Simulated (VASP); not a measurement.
# AlAs in VASP: single point with PBE+D3(BJ)

Aim: the single point of AlAs with PBE+D3(BJ).

Everything below comes from runs of VASP 6.6.1. Logs are shortened: lines on timing, memory, paths and dates and some standing lists are left out, and cuts for length are marked.

## (1) The cell of the first run

The cell holds a slab with vacuum, 4 atoms: a = 4.038 Å, b = 4.038 Å, c = 18.417 Å, α = 90.00°, β = 90.00°, γ = 120.00°.

## (2) Single point, PBE+D3(BJ) (layers slid over each other)

INCAR

```
ALGO     = Normal         # electronic algorithm
DIPOL    = 0.5 0.5 0.372
EDIFF    = 1E-6           # SCF threshold, eV
ENCUT    = 400            # plane-wave cutoff, eV
GGA      = PE             # functional
GGA_COMPAT= F            
IDIPOL   = 3            
ISIF     = 2              # what is computed and relaxed
ISMEAR   = 0              # smearing method
IVDW     = 12             # dispersion correction
LASPH    = T              # aspherical terms in the spheres
LCHARG   = F              # write CHGCAR
LDIPOL   = T            
LREAL    = F              # projectors in reciprocal space
LWAVE    = F              # write WAVECAR
NBANDS   = 16             # bands
NELM     = 120            # most SCF steps
NELMDL   = -8           
PREC     = Accurate       # precision mode
SIGMA    = 0.05           # smearing width, eV
```

KPOINTS

```
k-points
0
Gamma
  9 9 1
```

POSCAR

```
AlAs
1.0
    4.0381638309      0.0000000000      0.0000000000
   -2.0190819154      3.4971524622      0.0000000000
    0.0000000000      0.0000000000     18.4172773539
Al As
2 2
Direct
    0.3333333333      0.6666666667      0.2692384212
    0.6666666667      0.7777777778      0.4988401476
    0.6666666667      0.3333333333      0.2443357894
    0.3333333333      1.1111111111      0.4739375158
```

Potentials or basis: VASP PAW PBE potentials, release 64 (Al, As).

Run with:

```console
$ cat potpaw_PBE.64/Al/POTCAR potpaw_PBE.64/As/POTCAR > POTCAR
$ mpirun -np 1 vasp_std > vasp.out
```

OUTCAR:

```text
EDIFF = 1E-6
   ENCUT = 400
   GGA = PE
   ISIF = 2
   ISMEAR = 0
   IVDW = 12
   LASPH = T
   LREAL = F
   NELM = 120
   NELMDL = -8
   PREC = Accurate
 IVDW          = 12

 ion  position               nearest neighbor table
   1  0.333  0.667  0.269-   3 2.38   3 2.38   3 2.38
   2  0.667  0.778  0.499-   4 2.38   4 2.38   4 2.38
   3  0.667  0.333  0.244-   1 2.38   1 2.38   1 2.38
   4  0.333  0.111  0.474-   2 2.38   2 2.38   2 2.38

  LATTYP: Found a hexagonal cell.
 ALAT       =     4.0381638309
 C/A-ratio  =     4.5608048918

  Lattice vectors:

 A1 = (   4.0381638309,   0.0000000000,   0.0000000000)
 A2 = (  -2.0190819154,   3.4971524622,   0.0000000000)
 A3 = (   0.0000000000,   0.0000000000,  18.4172773539)

Analysis of symmetry for initial positions (statically):
=====================================================================
 Subroutine PRICEL returns:
 Original cell was already a primitive cell.

 Routine SETGRP: Setting up the symmetry group for a
 hexagonal supercell.

 Subroutine GETGRP returns: Found  1 space group operations
 (whereof  1 operations were pure point group operations)
 out of a pool of 24 trial point group operations.

The static configuration has the point symmetry C_1 .

Analysis of symmetry for dynamics (positions and initial velocities):
=====================================================================
 Subroutine PRICEL returns:
 Original cell was already a primitive cell.

 Routine SETGRP: Setting up the symmetry group for a
 hexagonal supercell.

 Subroutine GETGRP returns: Found  1 space group operations
 (whereof  1 operations were pure point group operations)
 out of a pool of 24 trial point group operations.

The dynamic configuration has the point symmetry C_1 .

 Subroutine INISYM returns: Found  1 space group operations
 (whereof  1 operations are pure point group operations),
 and found     1 'primitive' translations

----------------------------------------------------------------------------------------

                                     Primitive cell

  volume of cell :     260.0902

  direct lattice vectors                    reciprocal lattice vectors
     4.038163831  0.000000000  0.000000000     0.247637303  0.142973464  0.000000000
    -2.019081915  3.497152462  0.000000000     0.000000000  0.285946927  0.000000000
     0.000000000  0.000000000 18.417277354     0.000000000  0.000000000  0.054296842

  length of vectors
     4.038163831  4.038163831 18.417277354     0.285946927  0.285946927  0.054296842

  position of ions in fractional coordinates (direct lattice)
     0.333333333  0.666666667  0.269238421
[... 93 lines left out ...]
   NELECT =      16.0000    total number of electrons
   NUPDOWN=      -1.0000    fix difference up-down
   EMIN   =  10.00;   EMAX   =-10.00  energy-range for DOS
   EFERMI =   0.00;   METHOD = LEGACY
   ISMEAR =     0;   SIGMA  =   0.05  broadening in eV -4-tet -1-fermi 0-gaus
   EFERMI_NEDOS =   21; number of points for ismear=-14 and -15
   IALGO  =     38    algorithm
   IMIX   =      4    mixing-type and parameters
     AMIX     =   0.40;   BMIX     =  1.00
     AMIX_MAG =   1.60;   BMIX_MAG =  1.00
  volume/ion in A,a.u.               =      65.02       438.79
  Fermi-wavevector in a.u.,A,eV,Ry     =   0.646259  1.221253  5.682489  0.417651
  Thomas-Fermi vector in A             =   1.714184
   LORBIT       =      0    0 simple, 1 ext, 2 COOP (PROOUT), +10 PAW based schemes
   GGA     = PE    functional components
   LHFCALC =     F    Hartree Fock is set to
   AEXX    =    0.0000 exact exchange contribution
   IVDW    =    12    specifies the selected vdW correction
   LEPSILON=     F    determine dielectric tensor
   LRPA    =     F    only Hartree local field effects (RPA)
 non-spin polarized calculation
 Gauss-broadening in eV      SIGMA  =   0.05
  energy-cutoff  :      400.00
  volume of cell :      260.09
 maximum number of plane-waves:      4789
   NGX = 13   NGY = 13   NGZ = 61

 number of electron      15.9999999 magnetization

 dipolmoment           0.000000      0.000000     -0.121354 electrons x Angstroem

 Free energy of the ion-electron system (eV)
  ---------------------------------------------------
  ext. energy  EPLUGINS =         0.00000000
  ---------------------------------------------------
  free energy    TOTEN  =       -16.76422518 eV

  energy without entropy =      -16.76422518  energy(sigma->0) =      -16.76422518

 E-fermi :  -1.3897     XC(G=0):  -4.0898

 val. band max:       -1.6371979446   @ k =   0.3333   0.3333   0.0000
 cond. band min:      -0.6878661452   @ k =   0.0000   0.0000   0.0000
 fundamental gap:      0.9493317994
 Fermi energy:        -1.3896944064

 k-point     1 :       0.0000    0.0000    0.0000
  band No.  band energies     occupation
      1     -13.3650      2.00000
      2     -12.5739      2.00000
      3      -4.8084      2.00000
      4      -3.5244      2.00000
      5      -3.0200      2.00000
      6      -3.0031      2.00000
[... 433 lines left out ...]
      3      -7.1888      2.00000
      4      -6.3932      2.00000
      5      -4.4735      2.00000
      6      -3.7022      2.00000
[... 8 lines left out ...]
     15       4.6486      0.00000
     16       4.8569      0.00000

 [... further k-points ...]

------------------------ aborting loop because EDIFF is reached ----------------------------------------

 vacuum level on the upper side and lower side of the slab       (xc-potential included)        -0.764         0.736

 Edisp (eV)   -0.71151

 E8    (eV) :    -0.3195

  FORCE on cell =-STRESS in cart. coord.  units (eV):
  Direction    XX          YY          ZZ          XY          YZ          ZX
  --------------------------------------------------------------------------------------
  -------------------------------------------------------------------------------------
  Total      -0.03197     0.02411    -0.36536     0.04614    -0.17050    -0.12250
  in kB      -0.19697     0.14849    -2.25064     0.28423    -1.05032    -0.75460
  external pressure =       -0.77 kB  Pullay stress =        0.00 kB

 VOLUME and BASIS-vectors are now :
 -----------------------------------------------------------------------------
  energy-cutoff  :      400.00
  volume of cell :      260.09
      direct lattice vectors                 reciprocal lattice vectors
     4.038163831  0.000000000  0.000000000     0.247637303  0.142973464  0.000000000
    -2.019081915  3.497152462  0.000000000     0.000000000  0.285946927  0.000000000
     0.000000000  0.000000000 18.417277354     0.000000000  0.000000000  0.054296842

 POSITION                                       TOTAL-FORCE (eV/Angst)
 -----------------------------------------------------------------------------------
     -0.00000      2.33143      4.95864        -0.033660     -0.007277      0.105848
      1.12171      2.72001      9.18728         0.035546      0.018610      0.000861
      2.01908      1.16572      4.50000         0.062886      0.048899     -0.012178
      1.12171      0.38857      8.72864        -0.064772     -0.060233     -0.094531
 -----------------------------------------------------------------------------------
    total drift:                               -0.000011     -0.000019      0.000125

  FREE ENERGIE OF THE ION-ELECTRON SYSTEM (eV)
  ---------------------------------------------------
  free  energy   TOTEN  =       -17.4757338919 eV

  energy  without entropy=      -17.4757338919  energy(sigma->0) =      -17.47573389

 vacuum level on the upper side and lower side of the slab         2.337         3.900
```

OSZICAR:

```text
N       E                     dE             d eps       ncg     rms          rms(c)
DAV:   1     0.622444497105E+02    0.62244E+02   -0.41438E+03  1312   0.568E+02
DAV:   2    -0.103195158313E+02   -0.72564E+02   -0.65703E+02  1888   0.110E+02
DAV:   3    -0.174468807359E+02   -0.71274E+01   -0.70463E+01  1792   0.372E+01
[... 17 lines left out ...]
DAV:  21    -0.167642071733E+02   -0.21984E-04   -0.13003E-06  1576   0.354E-03    0.117E-03
DAV:  22    -0.167642217687E+02   -0.14595E-04   -0.61060E-07  1528   0.245E-03    0.579E-04
DAV:  23    -0.167642239006E+02   -0.21319E-05   -0.10099E-07  1280   0.978E-04    0.315E-04
DAV:  24    -0.167642250553E+02   -0.11547E-05   -0.93908E-08  1368   0.821E-04    0.137E-04
DAV:  25    -0.167642251764E+02   -0.12112E-06   -0.16983E-08  1488   0.402E-04
   1 F= -.17475734E+02 E0= -.17475734E+02  d E =-.158977E-13
```

stdout:

```text
POSCAR found type information on POSCAR AlAs
 POSCAR found :  2 types and       4 ions
 scaLAPACK will be used
 LDA part: xc-table for (Slater+PW92), standard interpolation
 POSCAR, INCAR and KPOINTS ok, starting setup
 FFT: planning ... GRIDC
 FFT: planning ... GRID_SOFT
 FFT: planning ... GRID
 WAVECAR not read
 entering main loop
```

Run time: 2 min. Hardware: 1 thread of Intel Xeon 8481C, shared host; peak memory 0.35 GiB.

What came out:

```yaml
Free_energy: -17.4757 eV
Largest_force: 0.129 eV/Å
Band_gap_on_the_k_mesh: 0.95 eV (least direct gap 1.14 eV)
Dispersion_energy_per_atom: -0.178 eV
```

Forces in eV/Å, atoms in the order of the input:
```
Al  -0.034 -0.007  0.106
Al   0.036  0.019  0.001
As   0.063  0.049 -0.012
As  -0.065 -0.060 -0.095
```

Levels at points of the mesh, in eV from the valence-band top:
| k point | band 4 | band 5 | band 6 | band 7 | band 8 | band 9 | band 10 | band 11 | band 12 | band 13 |
| --- | --- | --- | --- | --- | --- | --- | --- | --- | --- | --- |
| (0.00, 0.00, 0.00) | -1.89 | -1.38 | -1.37 | -0.60 | -0.59 | 0.95 | 1.87 | 2.95 | 3.92 | 3.94 |

Caveat: the cell differs from its parent crystal (layers slid over each other).
